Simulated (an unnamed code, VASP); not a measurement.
Two plane-wave programs on HfN

```
CELL_PARAMETERS angstrom
0.00000 2.43353 2.50654
2.43353 0.00000 2.50654
2.43353 2.43353 0.00000
ATOMIC_POSITIONS crystal
Hf 0.00000 0.00000 0.00000
N 0.75000 0.75000 0.75000
```

Change from the starting cell: strain +0.000 along x and y, +0.030 along z, atoms carried along.

Alike in both runs: task single point; functional PBEsol; k mesh 22 × 22 × 22; occupations gaussian, width 0.15 eV; no spin polarisation.

```csv
,VASP,unnamed code
version,VASP 6.6.1,unnamed code
potentials or method,"VASP PAW PBE potentials, release 64 (Hf_pv, N)","scalar-relativistic, plane waves, PAW"
plane-wave cutoff (eV),520,420
valence electrons in the cell,15,31
```

```csv
,VASP,unnamed code,unnamed code less VASP
gap on the k mesh at the Fermi level (eV),none,none,-
pressure (GPa),-6.6,-5.7,+0.91
"traceless stress, the component that is largest in VASP (GPa)",-3.12,-3.11,+0.004
```

VASP's potentials were made for PBE, not for PBEsol. A gap of «none» marks a metal or a gap that the smearing closes. The functional is the same, so the differences come from potentials, cutoffs and numerics. VASP's potentials hold 15 valence electrons a cell and the unnamed code's 31, so a difference there can come from the potentials and not from the codes.

Neither program's run includes spin-orbit coupling.

Cost of the runs:

- unnamed code: 21 s of wall time on 2 threads of an Intel Xeon Platinum 8259CL (Skylake/Cascade Lake), started by `dft run input.yaml --threads 2 --pin off --max-ram 5120MiB --backend cpu --events-out ev --progress --plain --runs-dir out`.

Each run was timed once on a host shared with other jobs, which can slow it. A run may also have computed things that aren't shown. The unnamed code was a development build. These times show the scale of the cost.
